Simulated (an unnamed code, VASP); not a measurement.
# Al2Co in VASP and in the unnamed code

```
Al Co
1.0
    -2.33810    2.33810    4.22323
     2.33810   -2.33810    4.22323
     2.33810    2.33810   -4.22323
Al Co
4 2
Direct
  0.28047 0.28047 0.00000
  0.03047 0.53047 0.50000
  0.46953 0.96953 0.50000
  0.71953 0.71953 0.00000
  0.00000 0.00000 0.00000
  0.75000 0.25000 0.50000
```

Alike in both runs: task relaxation of cell and atoms; functional PBE; k mesh 12 × 12 × 12; occupations gaussian, width 0.1 eV; no spin polarisation.

|  | VASP | unnamed code |
| --- | --- | --- |
| version | VASP 6.6.1 | unnamed code |
| potentials or method | VASP PAW PBE potentials, release 64 (Al, Co) | scalar-relativistic, plane waves, PAW |
| plane-wave cutoff (eV) | 600 | 420 |
| valence electrons in the cell | 30 | 46 |

The unnamed code gave:

* gap on the k mesh at the Fermi level, each at its own relaxed structure (eV): none
* relaxed volume (Å³/atom): 15.47
* relaxed length of the cell vector where the two differ most in proportion (Å): 5.389

**Question.** What did VASP give for the same quantities?

**Answer.** gap on the k mesh at the Fermi level, each at its own relaxed structure (eV): none; relaxed volume (Å³/atom): 15.45; relaxed length of the cell vector where the two differ most in proportion (Å): 5.386.

A gap of «none» marks a metal or a gap that the smearing closes. VASP's potentials hold 30 valence electrons a cell and the unnamed code's 46, so a difference there can come from the potentials and not from the codes.

Cost of the runs:

- unnamed code: 142 s of wall time on 1 thread (processor not recorded), started by `dft run input.yaml --threads 1 --pin off --max-ram 2560MiB --backend cpu --events-out ev --progress --plain --runs-dir out`.

Each time is that of a single run on a host shared with other jobs, which can slow it. The unnamed code's time covers its whole relaxation, of 6 steps. The unnamed code was a development build. These times show the scale of the cost.
